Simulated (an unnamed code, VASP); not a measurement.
## WS2: VASP beside the unnamed code

```
CELL_PARAMETERS angstrom
3.12294 0.00000 0.00000
-1.56147 2.70455 0.00000
0.00000 0.00000 24.26000
ATOMIC_POSITIONS crystal
S 0.33333 0.66667 0.56009
S 0.33333 0.66667 0.68892
W 0.66667 0.33333 0.62456
```

Alike in both runs: task single point; functional LDA; k mesh 12 × 12 × 1; occupations gaussian, width 0.04 eV; no spin polarisation.

```csv
,VASP,unnamed code
version,VASP 6.6.1,unnamed code
potentials or method,"VASP PAW LDA potentials, release 64 (S, W_sv), cutoff 400 eV","scalar-relativistic, plane waves, PAW"
valence electrons in the cell,26,26
```

```csv
,VASP,unnamed code,unnamed code less VASP
gap on the k mesh at the Fermi level (eV),2.01,2.00,-0.011
least direct gap on the mesh (eV),2.01,2.00,-0.011
rms of the force components (eV/Å),0.022,0.022,-0.0003
```

The unnamed code warns that its potentials were made for another functional, while VASP's fit it. LDA's correlation is that of Perdew and Zunger in VASP and of Perdew and Wang (1992) in the unnamed code. The unnamed code's warnings: xc potential rough in thin density.

Neither program's run includes spin-orbit coupling.

Run times:

- unnamed code: 2.8 s of wall time on 2 threads of an Intel Xeon 6975P-C (Granite Rapids), started by `dft run input.yaml --threads 2 --pin off --max-ram 5120MiB --backend cpu --events-out ev --progress --plain --runs-dir out`.

Each time is that of a single run on a host shared with other jobs, which can slow it. A run may also have computed things that aren't shown. The unnamed code was a development build.
